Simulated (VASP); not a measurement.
**SrTiO3: single point with LDA**

The system is SrTiO3.

```
Sr Ti O
1.0
     3.85480    0.00000    0.00000
     0.00000    3.85480    0.00000
     0.00000    0.00000    3.85480
Sr Ti O
1 1 3
Direct
  0.00000 0.00000 0.00000
  0.50000 0.50000 0.50000
  0.50000 0.50000 0.00000
  0.00000 0.50000 0.50000
  0.50000 0.00000 0.50000
```

| Item | Value |
| --- | --- |
| Program | VASP 6.6.1 |
| Task | single point |
| Functional | LDA |
| Potentials or basis | VASP PAW LDA potentials, release 64 (Sr_sv, Ti_sv, O) |
| Cutoff | 600 eV |
| k mesh | 8 × 8 × 8 |
| Occupations | gaussian, width 0.02 eV |
| Spin | no spin polarisation |

The pressure is 0.8 GPa. The band gap on the k mesh is 1.82 eV (least direct gap 2.15 eV).

Levels at points of the mesh, in eV from the valence-band top:
| k point | band 18 | band 19 | band 20 | band 21 | band 22 | band 23 |
| --- | --- | --- | --- | --- | --- | --- |
| (0.00, 0.00, 0.00) | -0.33 | -0.33 | -0.33 | 1.82 | 1.82 | 1.82 |
| (0.50, 0.00, 0.00) | -2.17 | -0.73 | -0.73 | 2.01 | 3.94 | 3.94 |
| (0.50, 0.50, 0.00) | -1.62 | -1.62 | -0.10 | 3.95 | 3.95 | 4.41 |
| (0.50, 0.50, 0.50) | 0.00 | 0.00 | 0.00 | 4.68 | 4.68 | 4.68 |

Wall time 33 s on 1 thread of Intel Xeon 8481C, on a shared host, peak memory 0.2 GiB.

A k mesh can miss the band edges.
